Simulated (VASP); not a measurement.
A run of VASP 6.6.1 is set up as follows.

Contents of INCAR:

```
PREC     = Accurate       # precision mode
ENCUT    = 500            # plane-wave cutoff, eV
EDIFF    = 1E-6           # SCF threshold, eV
ISMEAR   = -1             # smearing method
SIGMA    = 0.01           # smearing width, eV
LREAL    = F              # projectors in reciprocal space
LASPH    = T              # aspherical terms in the spheres
NELM     = 200            # most SCF steps
ALGO     = Normal         # electronic algorithm
ISIF     = 2              # what is computed and relaxed
LWAVE    = F              # write WAVECAR
LCHARG   = T              # write CHGCAR
MAGMOM   = 0 0 0 0 0 0    # initial moments
LORBIT   = 11             # projections on sites
LSORBIT  = T              # spin-orbit coupling
GGA_COMPAT= F            
LORBMOM  = T            
GGA      = PS             # functional
LVHAR    = T            
NBANDS   = 32             # bands
```

Contents of KPOINTS:

```
Automatic mesh
0
Gamma
  10 10 10
```

Contents of POSCAR:

```
SnTe
1.0
    3.1037126016      3.1037126016      0.0000000000
   -3.1037126016      3.1037126016      0.0000000000
    0.0000000000      3.1037126016      3.1037126016
Sn Te
1 1
Direct
    0.0000000000      0.0000000000      0.0000000000
    0.5000000000      0.5000000000      0.0000000000
```

Potentials or basis: VASP PAW PBE potentials, release 64 (Sn_d, Te).

The run is started by

```sh
$ cat potpaw_PBE.64/Sn_d/POTCAR potpaw_PBE.64/Te/POTCAR > POTCAR
$ mpirun -np 1 vasp_ncl > vasp.out
```

(1) Estimate the pressure.

(2) Estimate the net moment.

Answers

(1) 2.1 GPa.

(2) 0.00 μB per cell.

Caveat: the PAW data sets were made with another functional, which shifts forces and pressure a little.

The PBEsol single point with spin-orbit coupling behind this (2 atoms in its input) needed 3.5 min on one MPI rank of AMD EPYC 9755. The host was shared with other jobs.
